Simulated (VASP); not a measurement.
Here is a VASP 6.6.1 calculation.

INCAR

```
PREC = Accurate
ENCUT = 600
EDIFF = 1E-7
ISMEAR = 0
SIGMA = 0.1
LREAL = False
LASPH = True
NELM = 60
ALGO = Normal
ISIF = 3
LWAVE = False
LCHARG = False
GGA = PE
IBRION = 2
NSW = 90
EDIFFG = -0.025
```

The input KPOINTS:

```
regular mesh
0
Gamma
  6 6 6
```

POSCAR

```
Mg8H
1.0
   -3.5420637774      3.5420637774      3.7462880793
    3.5420637774     -3.5420637774      3.7462880793
    3.5420637774      3.5420637774     -3.7462880793
Mg H
8 1
Direct
   -0.0287601853     -0.0074767022      0.0212834831
   -0.0010394582     -0.0271136110      0.5260741528
    0.0500436684      0.5287601853      0.0212834831
   -0.0287601853      0.4499563316      0.4787165169
    0.4468122363     -0.0271136110     -0.0260741528
    0.5271136110      0.0531877637      0.5260741528
    0.5271136110      0.5010394582     -0.0260741528
    0.5074767022      0.5287601853      0.4787165169
    0.1250000000      0.3750000000      0.2500000000
```

Potentials or basis: VASP PAW PBE potentials, release 64 (Mg, H).

Run with:

```sh
$ cat potpaw_PBE.64/Mg/POTCAR potpaw_PBE.64/H/POTCAR > POTCAR
$ mpirun -np 1 vasp_std > vasp.out
```

Task: What does it give for the space group after relaxing (to 0.1 Å)?

Result: I-4m2 (No. 119).

Task: Estimate the relaxed cell.

Result: a = 6.258 Å, b = 6.258 Å, c = 6.258 Å, α = 112.30°, β = 112.30°, γ = 103.95°.

Task: What does it give for the relaxed volume?

Result: 20.82 Å³/atom.

The path:
```
step  energy change (eV)  largest force (eV/Å)  pressure (GPa)  volume (Å³)
   1              0.0000                0.0484           -0.15       188.01
   2             -0.0017                0.0318           -0.05       187.48
   3             -0.0031                0.0101            0.14       186.52
   4             -0.0040                0.0112            0.06       186.94
   5             -0.0046                0.0389           -0.16       188.08
   6             -0.0047                0.0313           -0.10       187.77
   7             -0.0055                0.0258           -0.08       187.67
   8             -0.0071                0.0324           -0.01       187.38
   9             -0.0060                0.0552            0.16       186.72
  10             -0.0071                0.0417            0.06       187.09
  11             -0.0073                0.0374            0.03       187.22
  12             -0.0078                0.0191           -0.01       187.40
```

Caveat: the highest band is partly filled, so the run has too few bands.

Cost: the PBE cell relaxation behind this (9 atoms in its input) took 4.9 min of wall time on one MPI rank of Intel Xeon 6975P-C (Granite Rapids). The host was shared with other jobs, which can slow a run.
